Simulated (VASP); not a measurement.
# AgPt6 in VASP: relaxation of the atoms with PBE

Aim: the relaxation of the atoms of AgPt6 with PBE.

Everything below comes from runs of VASP 6.6.1. Logs are shortened: lines on timing, memory, paths and dates and some standing lists are left out, and cuts for length are marked.

### Step 1. The cell of the first run

The cell holds a slab with vacuum, 7 atoms: a = 2.775 Å, b = 2.775 Å, c = 30.593 Å, α = 90.00°, β = 90.00°, γ = 60.00°.

### Step 2. Relaxation of the atoms, PBE

INCAR

```
SYSTEM = AgPt6
  PREC = Accurate
  ENCUT = 520
  EDIFF = 1E-7
  ISMEAR = 0
  SIGMA = 0.1
  LREAL = .False.
  LASPH = .True.
  NELM = 100
  ALGO = Normal
  ISIF = 2
  LWAVE = .False.
  LCHARG = .False.
  LDIPOL = .True.
  IDIPOL = 3
  DIPOL = 0.5 0.5 0.500
  GGA = PE
  IBRION = 2
  NSW = 80
  EDIFFG = -0.01
  LUSENCCL = .False.
```

KPOINTS

```
Automatic mesh
0
Gamma
  18 18 1
  0 0 0
```

POSCAR

```
AgPt6
1.0
    2.7746870094      0.0000000000      0.0000000000
    1.3873435047      2.4029494377      0.0000000000
    0.0000000000      0.0000000000     30.5931347378
Pt Ag
6 1
Direct
    0.0000000000      0.0000000000      0.2778401126
    0.3333333333      0.3333333333      0.3518934084
    0.6666666667      0.6666666667      0.4259467042
    0.0000000000      0.0000000000      0.5000000000
    0.3333333333      0.3333333333      0.5740532958
    1.0000000000      1.0000000000      0.7221598874
    0.6666666667      0.6666666667      0.6481065916
```

Potentials or basis: VASP PAW PBE potentials, release 64 (Pt, Ag).

The run is started by

```bash
cat potpaw_PBE.64/Pt/POTCAR potpaw_PBE.64/Ag/POTCAR > POTCAR
mpirun -np 1 vasp_std > vasp.out
```

OUTCAR:

```text
SYSTEM = AgPt6
   PREC = Accurate
   ENCUT = 520
   EDIFF = 1E-7
   ISMEAR = 0
   LREAL = .False.
   LASPH = .True.
   NELM = 100
   ISIF = 2
   GGA = PE
   IBRION = 2
   NSW = 80
   EDIFFG = -0.01

 ion  position               nearest neighbor table
   1  0.000  0.000  0.278-   2 2.77   2 2.77   2 2.77
   2  0.333  0.333  0.352-   1 2.77   3 2.77   3 2.77   1 2.77   1 2.77   3 2.77
   3  0.667  0.667  0.426-   2 2.77   4 2.77   2 2.77   4 2.77   4 2.77   2 2.77
   4  0.000  0.000  0.500-   3 2.77   5 2.77   3 2.77   5 2.77   5 2.77   3 2.77
   5  0.333  0.333  0.574-   4 2.77   7 2.77   7 2.77   4 2.77   4 2.77   7 2.77
   6  0.000  0.000  0.722-   7 2.77   7 2.77   7 2.77
   7  0.667  0.667  0.648-   5 2.77   6 2.77   5 2.77   6 2.77   6 2.77   5 2.77

  LATTYP: Found a hexagonal cell.
 ALAT       =     2.7746870094
 C/A-ratio  =    11.0257966517

  Lattice vectors:

 A1 = (  -1.3873435047,  -2.4029494377,   0.0000000000)
 A2 = (   2.7746870094,   0.0000000000,   0.0000000000)
 A3 = (   0.0000000000,   0.0000000000,  30.5931347378)

Analysis of symmetry for initial positions (statically):
=====================================================================
 Subroutine PRICEL returns:
 Original cell was already a primitive cell.

 Routine SETGRP: Setting up the symmetry group for a
 hexagonal supercell.

 Subroutine GETGRP returns: Found  6 space group operations
 (whereof  6 operations were pure point group operations)
 out of a pool of 24 trial point group operations.

The static configuration has the point symmetry C_3v.

Analysis of symmetry for dynamics (positions and initial velocities):
=====================================================================
 Subroutine PRICEL returns:
 Original cell was already a primitive cell.

 Routine SETGRP: Setting up the symmetry group for a
 hexagonal supercell.

 Subroutine GETGRP returns: Found  6 space group operations
 (whereof  6 operations were pure point group operations)
 out of a pool of 24 trial point group operations.

The dynamic configuration has the point symmetry C_3v.

 Subroutine INISYM returns: Found  6 space group operations
 (whereof  6 operations are pure point group operations),
 and found     1 'primitive' translations

----------------------------------------------------------------------------------------

[... 152 lines left out ...]
  energy without entropy =      -38.06046851  energy(sigma->0) =      -38.09424904

------------------------ aborting loop because EDIFF is reached ----------------------------------------

  FORCE on cell =-STRESS in cart. coord.  units (eV):
  Direction    XX          YY          ZZ          XY          YZ          ZX
  --------------------------------------------------------------------------------------
  -------------------------------------------------------------------------------------
  Total        2.2371330      2.2371330      7.4492451     -0.0000000     -0.0000000     -0.0000000
  in kB       17.5719425     17.5719425     58.5113655     -0.0000000     -0.0000000     -0.0000000
  external PRESSURE =      31.2184168 kB  Pullay stress =       0.0000000 kB
[... 104 lines left out ...]
  FREE ENERGIE OF THE ION-ELECTRON SYSTEM (eV)
  ---------------------------------------------------
  free  energy   TOTEN  =       -38.1922905992 eV

  energy  without entropy=      -38.1255557893  energy(sigma->0) =      -38.15892319

 dipolmoment           0.000000      0.000000     -0.001654 electrons x Angstroem

[... ionic steps 4 to 11 ...]

--------------------------------------- Ionic step       12  -------------------------------------------

 number of electron      71.0000004 magnetization

------------------------ aborting loop because EDIFF is reached ----------------------------------------
[... 38 lines left out ...]
 number of electron      71.0000003 magnetization

------------------------ aborting loop because EDIFF is reached ----------------------------------------

 vacuum level on the upper side and lower side of the slab       (xc-potential included)         0.013        -0.142

  FORCE on cell =-STRESS in cart. coord.  units (eV):
  Direction    XX          YY          ZZ          XY          YZ          ZX
  --------------------------------------------------------------------------------------
  -------------------------------------------------------------------------------------
  Total       -1.7983641     -1.7983641     -0.0548820      0.0000000     -0.0000000      0.0000000
  in kB      -14.1255570    -14.1255570     -0.4310803      0.0000000     -0.0000000      0.0000000
  external PRESSURE =      -9.5607315 kB  Pullay stress =       0.0000000 kB
[... 28 lines left out ...]
--------------------------------------- Ionic step       14  -------------------------------------------

 number of electron      71.0000003 magnetization

 dipolmoment           0.000000      0.000000      0.005722 electrons x Angstroem

 Free energy of the ion-electron system (eV)
  ---------------------------------------------------
  ext. energy  EPLUGINS =         0.00000000
  ---------------------------------------------------
  free energy    TOTEN  =       -38.29246552 eV

  energy without entropy =      -38.22626540  energy(sigma->0) =      -38.25936546

 E-fermi :   2.7907     XC(G=0):  -7.6594

 val. band max:        2.7852021606   @ k =   0.1667   0.0000   0.0000
 cond. band min:       2.7919987666   @ k =   0.4444   0.1667   0.0000
 fundamental gap:      0.0067966060
 Fermi energy:         2.7907364073

 k-point     1 :       0.0000    0.0000    0.0000
  band No.  band energies     occupation
      1      -6.7842      2.00000
      2      -5.9641      2.00000
      3      -5.0930      2.00000
      4      -4.5698      2.00000
      5      -4.2781      2.00000
      6      -4.1442      2.00000
[... 1069 lines left out ...]
     41       7.0300      0.00000
     42       7.8222      0.00000

 [... further k-points ...]

------------------------ aborting loop because EDIFF is reached ----------------------------------------

 vacuum level on the upper side and lower side of the slab       (xc-potential included)        -0.019        -0.174

  FORCE on cell =-STRESS in cart. coord.  units (eV):
  Direction    XX          YY          ZZ          XY          YZ          ZX
  --------------------------------------------------------------------------------------
  -------------------------------------------------------------------------------------
  Total       -1.8313881     -1.8313881     -0.0920134     -0.0000000      0.0000000      0.0000000
  in kB      -14.3849502    -14.3849502     -0.7227346     -0.0000000      0.0000000      0.0000000
  external PRESSURE =      -9.8308784 kB  Pullay stress =       0.0000000 kB
[... 22 lines left out ...]
  FREE ENERGIE OF THE ION-ELECTRON SYSTEM (eV)
  ---------------------------------------------------
  free  energy   TOTEN  =       -38.2924655160 eV

  energy  without entropy=      -38.2262653961  energy(sigma->0) =      -38.25936546

 reached required accuracy - stopping structural energy minimisation

 vacuum level on the upper side and lower side of the slab         8.592         8.434
```

OSZICAR:

```text
N       E                     dE             d eps       ncg     rms          rms(c)
DAV:   1     0.490789080433E+03    0.49079E+03   -0.34203E+04  3116   0.151E+03
[... 316 lines left out ...]
DAV:   7    -0.382924780812E+02    0.23681E-04   -0.21384E-04  3508   0.784E-02    0.380E-02
DAV:   8    -0.382924698680E+02    0.82132E-05   -0.61848E-05  3516   0.445E-02    0.205E-02
DAV:   9    -0.382924660090E+02    0.38590E-05   -0.30058E-05  3548   0.238E-02    0.703E-03
DAV:  10    -0.382924657506E+02    0.25843E-06   -0.25625E-06  3450   0.857E-03    0.553E-03
DAV:  11    -0.382924659465E+02   -0.19596E-06   -0.31805E-06  3428   0.865E-03    0.774E-03
DAV:  12    -0.382924655423E+02    0.40429E-06   -0.16679E-06  2066   0.603E-03    0.246E-03
DAV:  13    -0.382924655160E+02    0.26266E-07   -0.24895E-07  1760   0.211E-03
  14 F= -.38292466E+02 E0= -.38259365E+02  d E =-.205968E-03
```

It took 16 min on 1 × NVIDIA H100 80GB with 1 thread of AMD EPYC 7R13 (Zen 3), shared host; peak memory 1.5 GiB.

What came out:

```
Free energy                  : -38.2925 eV
Energy gained by relaxing    : 23.5 meV/atom
Ionic steps                  : 14
Largest force after relaxing : 0.009 eV/Å
Band gap on the k mesh       : zero (an odd number of electrons rules out a gap without spin polarisation)
```

Forces on the atoms (eV/Å):
```
Pt   0.000  0.000  0.004
Pt   0.000  0.000 -0.009
Pt   0.000  0.000  0.002
Pt   0.000  0.000  0.001
Pt   0.000  0.000  0.005
Pt   0.000  0.000 -0.007
Ag   0.000  0.000  0.005
```

The path:
```csv
step,energy change (eV),largest force (eV/Å),pressure (GPa)
1,0.0000,0.7652,3.12
2,-0.0403,0.5408,2.67
3,-0.0643,0.6572,2.06
4,-0.0915,0.3664,1.62
5,-0.0951,0.6280,1.42
6,-0.1200,0.4048,1.03
7,-0.1414,0.3946,0.23
8,-0.1562,0.1737,-0.31
9,-0.1571,0.1752,-0.48
10,-0.1613,0.1442,-0.66
11,-0.1622,0.1799,-0.79
12,-0.1642,0.0609,-0.98
13,-0.1642,0.0485,-0.96
14,-0.1644,0.0089,-0.98
```

Final structure:
```
Pt Ag
1.0
     2.77469    0.00000    0.00000
     1.38734    2.40295    0.00000
     0.00000    0.00000   30.59313
Pt Ag
6 1
Direct
  0.00000 0.00000 0.27016
  0.33333 0.33333 0.34680
  0.66667 0.66667 0.42241
  0.00000 0.00000 0.49835
  0.33333 0.33333 0.57520
  0.00000 0.00000 0.73267
  0.66667 0.66667 0.65441
```

Caveat: the highest band is partly filled, so the run has too few bands; spin-orbit coupling is left out, which moves the levels of the heavy elements.
